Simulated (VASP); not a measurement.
# Cr (Im-3m) in VASP: further runs

The runs below take Cr through single point, relaxation of cell and atoms, with PBE.

All numbers are computed with VASP 6.6.1; they aren't measurements. Logs are shortened: lines on timing, memory, paths and dates and some standing lists are left out, and cuts for length are marked.

## (1) The cell of the first run

The structure is cubic, space group Im-3m (No. 229). The conventional cell has a = 2.848 Å, b = 2.848 Å, c = 2.848 Å, α = 90.00°, β = 90.00°, γ = 90.00°. Cr (site symmetry m-3m) has 14 Cr at 2.47 to 2.85 Å within 3.3 Å.

## (2) Single point, PBE

The input, INCAR:

```
SYSTEM = Cr
PREC     = Accurate       ! precision mode
ENCUT    = 520            ! plane-wave cutoff, eV
EDIFF    = 1E-6           ! SCF threshold, eV
ISMEAR   = 0              ! smearing method
SIGMA    = 0.1            ! smearing width, eV
LREAL    = .FALSE.        ! projectors in reciprocal space
LASPH    = .TRUE.         ! aspherical terms in the spheres
NELM     = 100            ! most SCF steps
ALGO     = Normal         ! electronic algorithm
ISIF     = 2              ! what is computed and relaxed
LWAVE    = .FALSE.        ! write WAVECAR
LCHARG   = .TRUE.         ! write CHGCAR
GGA      = PE             ! functional
LELF     = .TRUE.         ! ELF
LVHAR    = .TRUE.       
NBANDS   = 12             ! bands
```

The input, KPOINTS:

```
Automatic mesh
0
G
  20 20 20
  0 0 0
```

The input, POSCAR:

```
Cr
1.0
   -1.4239150086      1.4239150086      1.4239150086
    1.4239150086     -1.4239150086      1.4239150086
    1.4239150086      1.4239150086     -1.4239150086
Cr
1
Direct
    0.0000000000      0.0000000000      0.0000000000
```

Potentials or basis: VASP PAW PBE potentials, release 64 (Cr_pv).

Launch:

```sh
> cat potpaw_PBE.64/Cr_pv/POTCAR > POTCAR
> mpirun -np 1 vasp_std > vasp.out
```

OUTCAR:

```text
SYSTEM = Cr
   PREC = Accurate
   ENCUT = 520
   EDIFF = 1E-6
   ISMEAR = 0
   LREAL = .FALSE.
   LASPH = .TRUE.
   NELM = 100
   ISIF = 2
   GGA = PE

 ion  position               nearest neighbor table
   1  0.000  0.000  0.000-

  LATTYP: Found a body centered cubic cell.
 ALAT       =     2.8478300172

  Lattice vectors:

 A1 = (  -1.4239150086,   1.4239150086,   1.4239150086)
 A2 = (   1.4239150086,  -1.4239150086,   1.4239150086)
 A3 = (   1.4239150086,   1.4239150086,  -1.4239150086)

Analysis of symmetry for initial positions (statically):
=====================================================================
 Subroutine PRICEL returns:
 Original cell was already a primitive cell.

 Routine SETGRP: Setting up the symmetry group for a
 body centered cubic supercell.

 Subroutine GETGRP returns: Found 48 space group operations
 (whereof 48 operations were pure point group operations)
 out of a pool of 48 trial point group operations.

The static configuration has the point symmetry O_h .

Analysis of symmetry for dynamics (positions and initial velocities):
=====================================================================
 Subroutine PRICEL returns:
 Original cell was already a primitive cell.

 Routine SETGRP: Setting up the symmetry group for a
 body centered cubic supercell.

 Subroutine GETGRP returns: Found 48 space group operations
 (whereof 48 operations were pure point group operations)
 out of a pool of 48 trial point group operations.

The dynamic configuration has the point symmetry O_h .

 Subroutine INISYM returns: Found 48 space group operations
 (whereof 48 operations are pure point group operations),
 and found     1 'primitive' translations

----------------------------------------------------------------------------------------

                                     Primitive cell

  volume of cell :      11.5481

  direct lattice vectors                    reciprocal lattice vectors
    -1.423915009  1.423915009  1.423915009     0.000000000  0.351144554  0.351144554
     1.423915009 -1.423915009  1.423915009     0.351144554  0.000000000  0.351144554
     1.423915009  1.423915009 -1.423915009     0.351144554  0.351144554  0.000000000

  length of vectors
     2.466293141  2.466293141  2.466293141     0.496593390  0.496593390  0.496593390

  position of ions in fractional coordinates (direct lattice)
     0.000000000  0.000000000  0.000000000

  ion indices of the primitive-cell ions
   primitive index   ion index
                 1           1

----------------------------------------------------------------------------------------

 KPOINTS: Automatic mesh

Automatic generation of k-mesh.
 Grid dimensions read from file:
 generate k-points for:   20   20   20

 Generating k-lattice:

  Cartesian coordinates                     Fractional coordinates (reciprocal lattice)
     0.000000000  0.017557228  0.017557228     0.050000000  0.000000000  0.000000000
     0.017557228  0.000000000  0.017557228     0.000000000  0.050000000  0.000000000
     0.017557228  0.017557228  0.000000000     0.000000000  0.000000000  0.050000000

  Length of vectors
     0.024829669  0.024829669  0.024829669

  Shift w.r.t. Gamma in fractional coordinates (k-lattice)
     0.000000000  0.000000000  0.000000000

 Subroutine IBZKPT returns following result:
 ===========================================

 Found    256 irreducible k-points:

 Following reciprocal coordinates:
            Coordinates               Weight
  0.000000  0.000000  0.000000      1.000000
  0.050000  0.000000  0.000000     12.000000
  0.100000  0.000000  0.000000     12.000000
  0.150000  0.000000  0.000000     12.000000
  0.200000  0.000000  0.000000     12.000000
  0.250000  0.000000  0.000000     12.000000
[... 16 lines left out ...]
  0.200000  0.100000 -0.000000     48.000000
  0.250000  0.100000 -0.000000     48.000000
 [... further k-points ...]
   k-points           NKPTS =    256   k-points in BZ     NKDIM =    256   number of bands    NBANDS=     12
   number of dos      NEDOS =    301   number of ions     NIONS =      1
   total plane-waves  NPLWV =   5832
   dimension x,y,z NGX =    18 NGY =   18 NGZ =   18
   dimension x,y,z NGXF=    36 NGYF=   36 NGZF=   36
   ions per type =               1
   NGX,Y,Z   is equivalent  to a cutoff of  12.13, 12.13, 12.13 a.u.
   NGXF,Y,Z  is equivalent  to a cutoff of  24.27, 24.27, 24.27 a.u.
 SYSTEM =  Cr
   PREC   = accura    normal or accurate (medium, high low for compatibility)
   ISTART =      0    job   : 0-new  1-cont  2-samecut
   ICHARG =      2    charge: 1-file 2-atom 10-const
   ISPIN  =      1    spin polarized calculation?
   LNONCOLLINEAR =      F non collinear calculations
   LSORBIT =      F    spin-orbit coupling
   LASPH  =      T    aspherical Exc in radial PAW
   ENCUT  =  520.0 eV  38.22 Ry    6.18 a.u.   4.59  4.59  4.59*2*pi/ulx,y,z
   NELM   =    100;   NELMIN=  2; NELMDL= -5     # of ELM steps
   EDIFF  = 0.1E-05   stopping-criterion for ELM
   LREAL  =      F    real-space projection
   EDIFFG = 0.1E-04   stopping-criterion for IOM
   NSW    =      0    number of steps for IOM
   IBRION =     -1    ionic relax: 0-MD 1-quasi-New 2-CG
   NFREE  =      0    steps in history (QN), initial steepest desc. (CG)
   ISIF   =      2    stress and relaxation
   ISYM   =      2    0-nonsym 1-usesym 2-fastsym
   POTIM  = 0.5000    time-step for ionic-motion
   TEBEG  =    0.0;   TEEND  =   0.0 temperature during run
   PSTRESS=    0.0 pullay stress
   NELECT =      12.0000    total number of electrons
   NUPDOWN=      -1.0000    fix difference up-down
   EMIN   =  10.00;   EMAX   =-10.00  energy-range for DOS
   EFERMI =   0.00;   METHOD = LEGACY
   ISMEAR =     0;   SIGMA  =   0.10  broadening in eV -4-tet -1-fermi 0-gaus
   EFERMI_NEDOS =   21; number of points for ismear=-14 and -15
   IALGO  =     38    algorithm
   IMIX   =      4    mixing-type and parameters
     AMIX     =   0.40;   BMIX     =  1.00
     AMIX_MAG =   1.60;   BMIX_MAG =  1.00
  volume/ion in A,a.u.               =      11.55        77.93
  Fermi-wavevector in a.u.,A,eV,Ry     =   1.658178  3.133502 37.409963  2.749555
  Thomas-Fermi vector in A             =   2.745804
   LORBIT       =      0    0 simple, 1 ext, 2 COOP (PROOUT), +10 PAW based schemes
   GGA     = PE    functional components
   LHFCALC =     F    Hartree Fock is set to
   AEXX    =    0.0000 exact exchange contribution
   IVDW    =     0    specifies the selected vdW correction
   LEPSILON=     F    determine dielectric tensor
   LRPA    =     F    only Hartree local field effects (RPA)
 non-spin polarized calculation
 Gauss-broadening in eV      SIGMA  =   0.10
  energy-cutoff  :      520.00
  volume of cell :       11.55
 maximum number of plane-waves:       322
   NGX =  9   NGY =  9   NGZ =  9

 number of electron      11.9999994 magnetization

 Free energy of the ion-electron system (eV)
  ---------------------------------------------------
  ext. energy  EPLUGINS =         0.00000000
  ---------------------------------------------------
  free energy    TOTEN  =        -9.51874460 eV

  energy without entropy =       -9.51530423  energy(sigma->0) =       -9.51702442

 E-fermi :  10.9944     XC(G=0): -13.6755

 val. band max:       10.9881343448   @ k =   0.4500   0.1000   0.0000
 cond. band min:      11.0046114606   @ k =  -0.1500   0.2000   0.1000
 fundamental gap:      0.0164771158
 Fermi energy:        10.9944164752

 k-point     1 :       0.0000    0.0000    0.0000
  band No.  band energies     occupation
      1     -31.7492      2.00000
      2     -31.7492      2.00000
      3     -31.7492      2.00000
      4       3.1184      2.00000
      5      10.0649      2.00000
      6      10.0649      2.00000
      7      10.0649      2.00000
      8      12.1194      0.00000
      9      12.1194      0.00000
     10      18.0825      0.00000
     11      33.2801      0.00000
     12      33.2801      0.00000

 k-point     2 :       0.0500    0.0000    0.0000
  band No.  band energies     occupation
      1     -31.7727      2.00000
      2     -31.7564      2.00000
      3     -31.7493      2.00000
      4       3.2286      2.00000
      5      10.0221      2.00000
      6      10.0583      2.00000
      7      10.1394      2.00000
      8      12.0705      0.00000
      9      12.1223      0.00000
     10      18.0825      0.00000
     11      33.0201      0.00000
     12      33.2515      0.00000

 k-point     3 :       0.1000    0.0000    0.0000
  band No.  band energies     occupation
      1     -31.8405      2.00000
      2     -31.7772      2.00000
      3     -31.7497      2.00000
      4       3.5519      2.00000
      5       9.8995      2.00000
      6      10.0284      2.00000
      7      10.3591      2.00000
      8      11.9499      0.00000
      9      12.1323      0.00000
     10      18.0824      0.00000
     11      32.2723      0.00000
     12      33.0953      0.00000

 k-point     4 :       0.1500    0.0000    0.0000
  band No.  band energies     occupation
      1     -31.9452      2.00000
      2     -31.8095      2.00000
      3     -31.7504      2.00000
      4       4.0639      2.00000
      5       9.7134      2.00000
      6       9.9536      2.00000
      7      10.7119      1.99994
      8      11.8249      0.00000
      9      12.1519      0.00000
     10      18.0823      0.00000
     11      31.0963      0.00000
     12      32.6626      0.00000

 k-point     5 :       0.2000    0.0000    0.0000
  band No.  band energies     occupation
      1     -32.0755      2.00000
      2     -31.8500      2.00000
      3     -31.7512      2.00000
      4       4.7170      2.00000
      5       9.4867      2.00000
      6       9.8353      2.00000
      7      11.1770      0.00981
      8      11.7643      0.00000
      9      12.1842      0.00000
     10      18.0821      0.00000
     11      29.5689      0.00000
     12      31.9143      0.00000
[... 228 lines left out ...]
      1     -32.0017      2.00000
      2     -31.8088      2.00000
      3     -31.7714      2.00000
      4       4.3605      2.00000
      5       9.6906      2.00000
      6       9.7770      2.00000
      7      10.9731      1.23720
      8      11.7168      0.00000
      9      12.2158      0.00000
     10      18.0822      0.00000
     11      30.7789      0.00000
     12      31.9056      0.00000

 k-point    22 :       0.1500    0.1000    0.0000
  band No.  band energies     occupation
      1     -32.1186      2.00000
      2     -31.8480      2.00000
      3     -31.7782      2.00000
      4       4.9972      2.00000
      5       9.4870      2.00000
      6       9.6171      2.00000
      7      11.4666      0.00000
      8      11.6424      0.00000
      9      12.2855      0.00000
     10      18.0820      0.00000
     11      29.5221      0.00000
     12      30.9288      0.00000

 k-point    23 :       0.2000    0.1000   -0.0000
  band No.  band energies     occupation
      1     -32.2444      2.00000
      2     -31.8974      2.00000
      3     -31.7816      2.00000
      4       5.6937      2.00000
      5       9.2459      2.00000
      6       9.5013      2.00000
      7      11.6507      0.00000
      8      12.0478      0.00000
      9      12.3674      0.00000
     10      18.0817      0.00000
     11      27.8837      0.00000
     12      30.0038      0.00000

 k-point    24 :       0.2500    0.1000   -0.0000
  band No.  band energies     occupation
      1     -32.3676      2.00000
      2     -31.9486      2.00000
      3     -31.7839      2.00000
      4       6.3089      2.00000
      5       9.0165      2.00000
      6       9.5369      2.00000
      7      11.7433      0.00000
      8      12.3977      0.00000
      9      12.7334      0.00000
     10      18.0813      0.00000
     11      26.0594      0.00000
     12      29.1705      0.00000

 [... further k-points ...]
[... 5 lines left out ...]
  --------------------------------------------------------------------------------------
  -------------------------------------------------------------------------------------
  Total       -0.0822360     -0.0822360     -0.0822360      0.0000000      0.0000000     -0.0000000
  in kB      -11.4093310    -11.4093310    -11.4093310      0.0000000      0.0000000     -0.0000000
  external PRESSURE =     -11.4093310 kB  Pullay stress =       0.0000000 kB

 VOLUME and BASIS-vectors are now :
 -----------------------------------------------------------------------------
  energy-cutoff  :      520.00
  volume of cell :       11.55
      direct lattice vectors                 reciprocal lattice vectors
    -1.423915009  1.423915009  1.423915009     0.000000000  0.351144554  0.351144554
     1.423915009 -1.423915009  1.423915009     0.351144554  0.000000000  0.351144554
     1.423915009  1.423915009 -1.423915009     0.351144554  0.351144554  0.000000000

 POSITION                                       TOTAL-FORCE (eV/Angst)
 -----------------------------------------------------------------------------------
      0.00000      0.00000      0.00000         0.000000     -0.000000      0.000000
 -----------------------------------------------------------------------------------
    total drift:                                0.000000      0.000000      0.000000

  FREE ENERGIE OF THE ION-ELECTRON SYSTEM (eV)
  ---------------------------------------------------
  free  energy   TOTEN  =        -9.5187445978 eV

  energy  without entropy=       -9.5153042328  energy(sigma->0) =       -9.51702442
```

Wall time 15 s (1 thread of Intel Xeon Platinum 8375C at 2.90GHz (Ice Lake), shared host); peak memory 0.14 GiB.

What came out:

```
Free energy            : -9.5187 eV
Pressure               : -1.1 GPa
Band gap on the k mesh : zero (band 6 reaches 13.42 eV, above the bottom of band 7 at 10.06 eV)
```

Levels at points of the mesh, in eV from the Fermi level:
```tsv
k point	band 2	band 3	band 4	band 5	band 6	band 7	band 8	band 9	band 10	band 11
(0.00, 0.00, 0.00)	-42.74	-42.74	-7.88	-0.93	-0.93	-0.93	1.12	1.12	7.09	22.29
(0.50, 0.00, 0.00)	-43.03	-42.75	-4.45	-2.48	1.10	1.12	1.46	2.82	7.08	9.91
(0.50, 0.50, 0.50)	-43.37	-43.37	-4.33	-4.33	2.43	2.43	2.43	7.08	10.59	10.59
```

Caveat: the run has no spin polarisation. Spin polarisation is off, so any magnetic state and its effect on volume and gap are missing.

## (3) Relaxation of cell and atoms, PBE

The input, INCAR:

```
PREC = Accurate ; ENCUT = 600
EDIFF = 1E-6 ; ISMEAR = 0
SIGMA = 0.1 ; LREAL = F
LASPH = T ; NELM = 80
ALGO = Normal ; ISIF = 3
LWAVE = F ; LCHARG = F
GGA = PE ; IBRION = 2
NSW = 100 ; EDIFFG = -0.005
```

The input, KPOINTS:

```
regular mesh
0
Gamma
  20 20 20
```

The input, POSCAR:

```
Cr
1.0
   -1.4248462205      1.4248462205      1.4248462205
    1.4248462205     -1.4248462205      1.4248462205
    1.4248462205      1.4248462205     -1.4248462205
Cr
1
Direct
    0.0000000000      0.0000000000      0.0000000000
```

Potentials or basis: VASP PAW PBE potentials, release 64 (Cr_pv).

Launch:

```sh
> cat potpaw_PBE.64/Cr_pv/POTCAR > POTCAR
> mpirun -np 1 vasp_std > vasp.out
```

OUTCAR:

```text
PREC = Accurate
   ENCUT = 600
   EDIFF = 1E-6
   ISMEAR = 0
   LREAL = F
   LASPH = T
   NELM = 80
   ISIF = 3
   GGA = PE
   IBRION = 2
   NSW = 100
   EDIFFG = -0.005

 ion  position               nearest neighbor table
   1  0.000  0.000  0.000-

  LATTYP: Found a body centered cubic cell.
 ALAT       =     2.8496924410

  Lattice vectors:

 A1 = (  -1.4248462205,   1.4248462205,   1.4248462205)
 A2 = (   1.4248462205,  -1.4248462205,   1.4248462205)
 A3 = (   1.4248462205,   1.4248462205,  -1.4248462205)

Analysis of symmetry for initial positions (statically):
=====================================================================
 Subroutine PRICEL returns:
 Original cell was already a primitive cell.

[... 247 lines left out ...]

 E-fermi :  11.0248     XC(G=0): -13.6873

 val. band max:       11.0201007604   @ k =   0.4500   0.1000   0.0000
 cond. band min:      11.0339310240   @ k =  -0.1500   0.2000   0.1000
 fundamental gap:      0.0138302637
 Fermi energy:        11.0247907317

 k-point     1 :       0.0000    0.0000    0.0000
  band No.  band energies     occupation
      1     -31.7165      2.00000
      2     -31.7164      2.00000
      3     -31.7164      2.00000
      4       3.1407      2.00000
      5      10.0926      2.00000
      6      10.0926      2.00000
      7      10.0926      2.00000
      8      12.1525      0.00000
      9      12.1525      0.00000
     10      18.1170      0.00000
[... 287 lines left out ...]
 k-point    24 :       0.2500    0.1000    0.0000
  band No.  band energies     occupation
      1     -32.3391      2.00000
      2     -31.9172      2.00000
      3     -31.7515      2.00000
      4       6.3339      2.00000
      5       9.0410      2.00000
      6       9.5641      2.00000
      7      11.7754      0.00000
      8      12.4320      0.00000
      9      12.7691      0.00000
     10      18.1158      0.00000

 [... further k-points ...]
[... 5 lines left out ...]
  --------------------------------------------------------------------------------------
  -------------------------------------------------------------------------------------
  Total        0.0017752      0.0017752      0.0017752      0.0000000      0.0000000     -0.0000000
  in kB        0.2468134      0.2468134      0.2468134      0.0000000      0.0000000     -0.0000000
  external PRESSURE =       0.2468134 kB  Pullay stress =       0.0000000 kB
[... 16 lines left out ...]
  FREE ENERGIE OF THE ION-ELECTRON SYSTEM (eV)
  ---------------------------------------------------
  free  energy   TOTEN  =        -9.5186019437 eV

  energy  without entropy=       -9.5151722420  energy(sigma->0) =       -9.51688709

 reached required accuracy - stopping structural energy minimisation
```

Run time: 36 s. Hardware: 1 thread of Intel Xeon Platinum 8375C at 2.90GHz (Ice Lake), shared host; peak memory 0.16 GiB.

What came out:

* Free energy: -9.5186 eV
* Relaxed volume: 11.52 Å³/atom
* Relaxed cell: a = 2.465 Å, b = 2.465 Å, c = 2.465 Å, α = 109.47°, β = 109.47°, γ = 109.47°
* Space group after relaxing (to 0.05 Å): Im-3m (No. 229)
* Energy gained by relaxing: 0.2 meV/atom
* Ionic steps: 3
* Pressure after relaxing: 0.0 GPa
* Band gap on the k mesh: zero (band 6 reaches 13.46 eV, above the bottom of band 7 at 10.09 eV)

Step by step:
| step | energy change (eV) | largest force (eV/Å) | pressure (GPa) | volume (Å³) |
| --- | --- | --- | --- | --- |
| 1 | 0.0000 | 0.0000 | -1.07 | 11.57 |
| 2 | 0.0003 | 0.0000 | 1.86 | 11.44 |
| 3 | -0.0002 | 0.0000 | 0.02 | 11.52 |

Final structure:
```xyz
1
Lattice="-1.4229 1.4229 1.4229 1.4229 -1.4229 1.4229 1.4229 1.4229 -1.4229" Properties=species:S:1:pos:R:3 pbc="T T T"
Cr    0.0000    0.0000    0.0000
```

Caveat: the run has no spin polarisation. Spin polarisation is off, so any magnetic state and its effect on volume and gap are missing.
